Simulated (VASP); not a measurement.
# C (R-3m) in VASP: single point with PBE

Aim: the single point of C with PBE.

Program: VASP 6.6.1. These are calculated values, not measurements. Logs are shortened: lines on timing, memory, paths and dates and some standing lists are left out, and cuts for length are marked.

## Step 1: The cell of the first run

It takes space group R-3m (No. 166, trigonal). Conventional cell: a = 2.460 Å, b = 2.460 Å, c = 34.119 Å, α = 90.00°, β = 90.00°, γ = 120.00°. C (site symmetry 3m) has 3 C at 1.42 Å within 1.9 Å. Within 1.9 Å of C (site symmetry 3m) lie 3 C at 1.42 Å.

## Step 2: Single point, PBE (zz strain of +2 %)

Input file INCAR:

```
SYSTEM = C
PREC = Accurate ; ENCUT = 800
EDIFF = 1E-6 ; ISMEAR = -1
SIGMA = 0.08 ; LREAL = .False.
LASPH = .True. ; NELM = 120
ALGO = Normal ; ISIF = 2
LWAVE = .False. ; LCHARG = .False.
GGA = PE ; NBANDS = 16
GGA_COMPAT = .False. ; KPAR = 8
```

Input file KPOINTS:

```
regular mesh
0
Gamma
  15 15 15
  0 0 0
```

Input file POSCAR:

```
C
1.0
    1.2299994602      0.7101405194     11.3730000000
   -1.2299994602      0.7101405194     11.3730000000
    0.0000000000     -1.4202810389     11.3730000000
C
4
Direct
    0.0500000000      0.0500000000      0.0500000000
    0.9500000000      0.9500000000      0.9500000000
    0.2830000000      0.2830000000      0.2830000000
    0.7170000000      0.7170000000      0.7170000000
```

Potentials or basis: VASP PAW PBE potentials, release 64 (C).

Launch:

```sh
> cat potpaw_PBE.64/C/POTCAR > POTCAR
> mpirun -np 8 vasp_std > vasp.out
```

OUTCAR:

```text
SYSTEM = C
   PREC = Accurate
   ENCUT = 800
   EDIFF = 1E-6
   ISMEAR = -1
   LREAL = .False.
   LASPH = .True.
   NELM = 120
   ISIF = 2
   GGA = PE

 ion  position               nearest neighbor table
   1  0.050  0.050  0.050-   4 1.42   4 1.42   4 1.42
   2  0.950  0.950  0.950-   3 1.42   3 1.42   3 1.42
   3  0.283  0.283  0.283-   2 1.42   2 1.42   2 1.42
   4  0.717  0.717  0.717-   1 1.42   1 1.42   1 1.42

  LATTYP: Found a trigonal (rhomboedric) cell.
 ALAT       =    11.4613405511
 COS(alpha) =     0.9769660190

  Lattice vectors:

 A1 = (   1.2299994602,   0.7101405194,  11.3730000000)
 A2 = (  -1.2299994602,   0.7101405194,  11.3730000000)
 A3 = (   0.0000000000,  -1.4202810389,  11.3730000000)

Analysis of symmetry for initial positions (statically):
=====================================================================
 Subroutine PRICEL returns:
 Original cell was already a primitive cell.

 Routine SETGRP: Setting up the symmetry group for a
 trigonal (rhombohedral) supercell.

 Subroutine GETGRP returns: Found 12 space group operations
 (whereof 12 operations were pure point group operations)
 out of a pool of 12 trial point group operations.

The static configuration has the point symmetry D_3d.

Analysis of symmetry for dynamics (positions and initial velocities):
=====================================================================
 Subroutine PRICEL returns:
 Original cell was already a primitive cell.

 Routine SETGRP: Setting up the symmetry group for a
 trigonal (rhombohedral) supercell.

 Subroutine GETGRP returns: Found 12 space group operations
 (whereof 12 operations were pure point group operations)
 out of a pool of 12 trial point group operations.

The dynamic configuration has the point symmetry D_3d.

 Subroutine INISYM returns: Found 12 space group operations
 (whereof 12 operations are pure point group operations),
 and found     1 'primitive' translations

----------------------------------------------------------------------------------------

                                     Primitive cell

  volume of cell :      59.6040

  direct lattice vectors                    reciprocal lattice vectors
     1.229999460  0.710140519 11.373000000     0.406504243  0.234695334  0.029309183
    -1.229999460  0.710140519 11.373000000    -0.406504243  0.234695334  0.029309183
     0.000000000 -1.420281039 11.373000000     0.000000000 -0.469390669  0.029309183

  length of vectors
    11.461340551 11.461340551 11.461340551     0.470304825  0.470304825  0.470304825

[... 87 lines left out ...]
   NSW    =      0    number of steps for IOM
   IBRION =     -1    ionic relax: 0-MD 1-quasi-New 2-CG
   NFREE  =      0    steps in history (QN), initial steepest desc. (CG)
   ISIF   =      2    stress and relaxation
   ISYM   =      2    0-nonsym 1-usesym 2-fastsym
   POTIM  = 0.5000    time-step for ionic-motion
   TEBEG  =    0.0;   TEEND  =   0.0 temperature during run
   PSTRESS=    0.0 pullay stress
   NELECT =      16.0000    total number of electrons
   NUPDOWN=      -1.0000    fix difference up-down
   EMIN   =  10.00;   EMAX   =-10.00  energy-range for DOS
   EFERMI =   0.00;   METHOD = LEGACY
   ISMEAR =    -1;   SIGMA  =   0.08  broadening in eV -4-tet -1-fermi 0-gaus
   EFERMI_NEDOS =   21; number of points for ismear=-14 and -15
   IALGO  =     38    algorithm
   IMIX   =      4    mixing-type and parameters
     AMIX     =   0.40;   BMIX     =  1.00
     AMIX_MAG =   1.60;   BMIX_MAG =  1.00
  volume/ion in A,a.u.               =      14.90       100.56
  Fermi-wavevector in a.u.,A,eV,Ry     =   1.056063  1.995669 15.174145  1.115268
  Thomas-Fermi vector in A             =   2.191284
   LORBIT       =      0    0 simple, 1 ext, 2 COOP (PROOUT), +10 PAW based schemes
   GGA     = PE    functional components
   LHFCALC =     F    Hartree Fock is set to
   AEXX    =    0.0000 exact exchange contribution
   IVDW    =     0    specifies the selected vdW correction
   LEPSILON=     F    determine dielectric tensor
   LRPA    =     F    only Hartree local field effects (RPA)
 non-spin polarized calculation
  energy-cutoff  :      800.00
  volume of cell :       59.60
 maximum number of plane-waves:      3088
 NGX is ok and might be reduce to   108

 number of electron      16.0000000 magnetization

 Free energy of the ion-electron system (eV)
  ---------------------------------------------------
  ext. energy  EPLUGINS =         0.00000000
  ---------------------------------------------------
  free energy    TOTEN  =       -36.91177432 eV

  energy without entropy =      -36.90950619  energy(sigma->0) =      -36.91064025

 E-fermi :   1.0470     XC(G=0):  -6.7917

 val. band max:        1.0464518049   @ k =  -0.2000   0.4667   0.1333
 cond. band min:       1.3597327987   @ k =  -0.3333   0.3333   0.0000
 fundamental gap:      0.3132809938
 Fermi energy:         1.0469934078

 k-point     1 :       0.0000    0.0000    0.0000
  band No.  band energies     occupation
      1     -18.5835      2.00000
      2     -18.4554      2.00000
      3      -7.0384      2.00000
      4      -6.1607      2.00000
      5      -1.9853      2.00000
      6      -1.9853      2.00000
[... 433 lines left out ...]
      3      -6.1507      2.00000
      4      -5.3005      2.00000
      5      -4.3958      2.00000
      6      -4.3736      2.00000
[... 8 lines left out ...]
     15      10.3446      0.00000
     16      11.7317      0.00000

 [... further k-points ...]

------------------------ aborting loop because EDIFF is reached ----------------------------------------

  FORCE on cell =-STRESS in cart. coord.  units (eV):
  Direction    XX          YY          ZZ          XY          YZ          ZX
  --------------------------------------------------------------------------------------
  -------------------------------------------------------------------------------------
  Total        0.7188735      0.7188735      0.2487307     -0.0000000     -0.0000000      0.0000000
  in kB       19.3235774     19.3235774      6.6859714     -0.0000000     -0.0000000      0.0000000
  external PRESSURE =      15.1110420 kB  Pullay stress =       0.0000000 kB

 VOLUME and BASIS-vectors are now :
 -----------------------------------------------------------------------------
  energy-cutoff  :      800.00
  volume of cell :       59.60
      direct lattice vectors                 reciprocal lattice vectors
     1.229999460  0.710140519 11.373000000     0.406504243  0.234695334  0.029309183
    -1.229999460  0.710140519 11.373000000    -0.406504243  0.234695334  0.029309183
     0.000000000 -1.420281039 11.373000000     0.000000000 -0.469390669  0.029309183

 POSITION                                       TOTAL-FORCE (eV/Angst)
 -----------------------------------------------------------------------------------
      0.00000     -0.00000      1.70595         0.000000     -0.000000      0.224731
      0.00000     -0.00000     32.41305         0.000000      0.000000     -0.224731
      0.00000     -0.00000      9.65568         0.000000     -0.000000      0.138291
      0.00000     -0.00000     24.46332         0.000000      0.000000     -0.138291
 -----------------------------------------------------------------------------------
    total drift:                                0.000000      0.000000     -0.000000

  FREE ENERGIE OF THE ION-ELECTRON SYSTEM (eV)
  ---------------------------------------------------
  free  energy   TOTEN  =       -36.9117743174 eV

  energy  without entropy=      -36.9095061888  energy(sigma->0) =      -36.91064025
```

OSZICAR:

```text
N       E                     dE             d eps       ncg     rms          rms(c)
DAV:   1     0.848677321305E+02    0.84868E+02   -0.90717E+03 11008   0.120E+03
DAV:   2    -0.325873810803E+02   -0.11746E+03   -0.10236E+03 15424   0.221E+02
DAV:   3    -0.393199001107E+02   -0.67325E+01   -0.66612E+01 14312   0.529E+01
DAV:   4    -0.394178089052E+02   -0.97909E-01   -0.97807E-01 14648   0.766E+00
DAV:   5    -0.394202374487E+02   -0.24285E-02   -0.24267E-02 14592   0.115E+00    0.902E+00
DAV:   6    -0.375743307303E+02    0.18459E+01   -0.13570E+00 14568   0.695E+00    0.528E+00
DAV:   7    -0.369214005734E+02    0.65293E+00   -0.17777E+00 13632   0.804E+00    0.142E+00
DAV:   8    -0.369143794650E+02    0.70211E-02   -0.89661E-02 13192   0.175E+00    0.256E-01
DAV:   9    -0.369130583011E+02    0.13212E-02   -0.28534E-03 14872   0.366E-01    0.135E-01
DAV:  10    -0.369101421157E+02    0.29162E-02   -0.27372E-03 13680   0.310E-01    0.109E-01
DAV:  11    -0.369105360760E+02   -0.39396E-03   -0.47471E-04 12640   0.162E-01    0.453E-02
DAV:  12    -0.369115465690E+02   -0.10105E-02   -0.15552E-04 11936   0.995E-02    0.149E-02
DAV:  13    -0.369117330634E+02   -0.18649E-03   -0.28096E-05 12792   0.478E-02    0.510E-03
DAV:  14    -0.369117727352E+02   -0.39672E-04   -0.37726E-06 12664   0.150E-02    0.604E-03
DAV:  15    -0.369117738122E+02   -0.10770E-05   -0.16957E-07 10712   0.322E-03    0.549E-04
DAV:  16    -0.369117743174E+02   -0.50527E-06   -0.56998E-08 10416   0.180E-03
   1 F= -.36911774E+02 E0= -.36910640E+02  d E =-.226813E-02
```

stdout:

```text
POSCAR found type information on POSCAR C
 POSCAR found :  1 types and       4 ions
 scaLAPACK will be used
 -----------------------------------------------------------------------------
|                                                                             |
|           W    W    AA    RRRRR   N    N  II  N    N   GGGG   !!!           |
|           W    W   A  A   R    R  NN   N  II  NN   N  G    G  !!!           |
|           W    W  A    A  R    R  N N  N  II  N N  N  G       !!!           |
|           W WW W  AAAAAA  RRRRR   N  N N  II  N  N N  G  GGG   !            |
|           WW  WW  A    A  R   R   N   NN  II  N   NN  G    G                |
|           W    W  A    A  R    R  N    N  II  N    N   GGGG   !!!           |
|                                                                             |
|     For optimal performance we recommend to set                             |
|     This setting can greatly improve the performance of VASP for DFT.       |
|     The default, NCORE=1 might be grossly inefficient on modern             |
|     multi-core architectures or massively parallel machines. Do your        |
|     Unfortunately you need to use the default for GW and RPA                |
|     calculations (for HF NCORE is supported but not extensively tested      |
|     yet).                                                                   |
|                                                                             |
 -----------------------------------------------------------------------------

 LDA part: xc-table for (Slater+PW92), standard interpolation
 POSCAR, INCAR and KPOINTS ok, starting setup
 FFT: planning ... GRIDC
 FFT: planning ... GRID_SOFT
 FFT: planning ... GRID
 WAVECAR not read
 entering main loop
```

It took 33 min on 8 MPI ranks of Intel Xeon Platinum 8559C (Emerald Rapids), shared host; peak memory 2.1 GiB.

Results:

```yaml
Free_energy: -36.9118 eV
Pressure: 1.5 GPa
Largest_force: 0.225 eV/Å
Band_gap_on_the_k_mesh: zero (filled and empty bands touch)
```

Forces in eV/Å, atoms in the order of the input:
```
C    0.000  0.000  0.225
C    0.000  0.000 -0.225
C    0.000  0.000  0.138
C    0.000  0.000 -0.138
```

Caveat: the cell differs from its parent crystal (zz strain of +2 %); this functional lacks dispersion, which binds layers or chains, so the pressure and a relaxed spacing across them are unreliable.

The gap in the log of VASP goes by the Fermi energy; the results here count the filled bands.